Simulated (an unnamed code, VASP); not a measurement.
Two plane-wave programs on AlGa5P6

INCAR

```
PREC = Accurate
ENCUT = 600
EDIFF = 1E-6
ISMEAR = 0
SIGMA = 0.1
LREAL = F
LASPH = T
NELM = 60
ALGO = Normal
ISIF = 3
LWAVE = F
LCHARG = F
GGA = PE
IBRION = 2
NSW = 80
EDIFFG = -0.025
```

The input KPOINTS:

```
regular mesh
0
Gamma
  4 4 1
```

Contents of POSCAR:

```
AlGa5P6
1.0
    3.8710231138     -0.0393427168      0.0737044866
   -0.0393427168      4.0305149894     -0.0088460665
    0.3124672139     -0.0375025441     16.7877284873
Al Ga P
1 5 6
Direct
    0.4821061769      0.5087631994      0.5156470237
    0.0215386966      0.0203372184      1.0118269380
    0.5015488922      0.5376872987      0.1476983782
    1.0051123777     -0.0502399217      0.3326337416
    0.9985093527      0.0027112504      0.6613517966
    0.5457379722      0.5149761961      0.8297705008
    0.4575455373      0.0073770382      0.2395172635
    0.0554636483      0.4677248319      0.4177212949
    0.5218656384     -0.0402123351      0.5840132392
    0.0000672566      0.5778990322      0.7493225351
    0.4740615314     -0.0407257006      0.9293583858
   -0.0635570803      0.4937018922      0.0811389024
```

Input for the unnamed code:

```yaml
crystal:
  lattice:
    - [3.8710231138, -0.0393427168, 0.0737044866]
    - [-0.0393427168, 4.0305149894, -0.0088460665]
    - [0.3124672139, -0.0375025441, 16.7877284873]
  atoms:
    - { symbol: Al, position: [0.4821061769, 0.5087631994, 0.5156470237] }
    - { symbol: Ga, position: [0.0215386966, 0.0203372184, 1.011826938] }
    - { symbol: Ga, position: [0.5015488922, 0.5376872987, 0.1476983782] }
    - { symbol: Ga, position: [1.0051123777, -0.0502399217, 0.3326337416] }
    - { symbol: Ga, position: [0.9985093527, 0.0027112504, 0.6613517966] }
    - { symbol: Ga, position: [0.5457379722, 0.5149761961, 0.8297705008] }
    - { symbol: P, position: [0.4575455373, 0.0073770382, 0.2395172635] }
    - { symbol: P, position: [0.0554636483, 0.4677248319, 0.4177212949] }
    - { symbol: P, position: [0.5218656384, -0.0402123351, 0.5840132392] }
    - { symbol: P, position: [6.72566e-05, 0.5778990322, 0.7493225351] }
    - { symbol: P, position: [0.4740615314, -0.0407257006, 0.9293583858] }
    - { symbol: P, position: [-0.0635570803, 0.4937018922, 0.0811389024] }
basis:
  ecutwfc: 420
kpoints:
  mp_grid: { grid: [4, 4, 1] }
hamiltonian:
  xc: pbe
scf:
  occupations: { method: gaussian, width: 0.1 }
  lower_state_search: "off"
output:
  forces: true
  stress: true
  eigenvalues: true
relax:
  adjacent_minimum: "off"
  f_tol: 0.025
  max_steps: 60
  cell: { stress_tol: 0.25 }
```

Change from the starting cell: cell x1, atoms moved at random (sigma 0.15 Å) and cell strained at random (1.5 %), then relaxed without symmetry.

Alike in both runs: task relaxation of cell and atoms; functional PBE; k mesh 4 × 4 × 1; occupations gaussian, width 0.1 eV; no spin polarisation.

|  | VASP | unnamed code |
| --- | --- | --- |
| version | VASP 6.6.1 | unnamed code |
| potentials or method | VASP PAW PBE potentials, release 64 (Al, Ga_d, P) | scalar-relativistic, plane waves, PAW |
| plane-wave cutoff (eV) | 600 | 420 |
| valence electrons in the cell | 98 | 98 |

|  | VASP | unnamed code | unnamed code less VASP |
| --- | --- | --- | --- |
| gap on the k mesh at the Fermi level, each at its own relaxed structure (eV) | 1.58 | 1.57 | -0.005 |
| relaxed volume (Å³/atom) | 20.89 | 20.92 | +0.026 |
| relaxed length of the cell vector where the two differ most in proportion (Å) | 3.912 | 3.919 | +0.0063 |

Run times:

- unnamed code: 164 s of wall time on 1 thread of an Intel Xeon at 2.5 GHz (Skylake/Cascade Lake), started by `dft run input.yaml --threads 1 --pin off --max-ram 2560MiB --backend cpu --events-out ev --progress --plain --runs-dir out`.

Each time is that of a single run on a host shared with other jobs, which can slow it. The unnamed code's time covers its whole relaxation, of 5 steps. The unnamed code was a development build. These times show the scale of the cost.
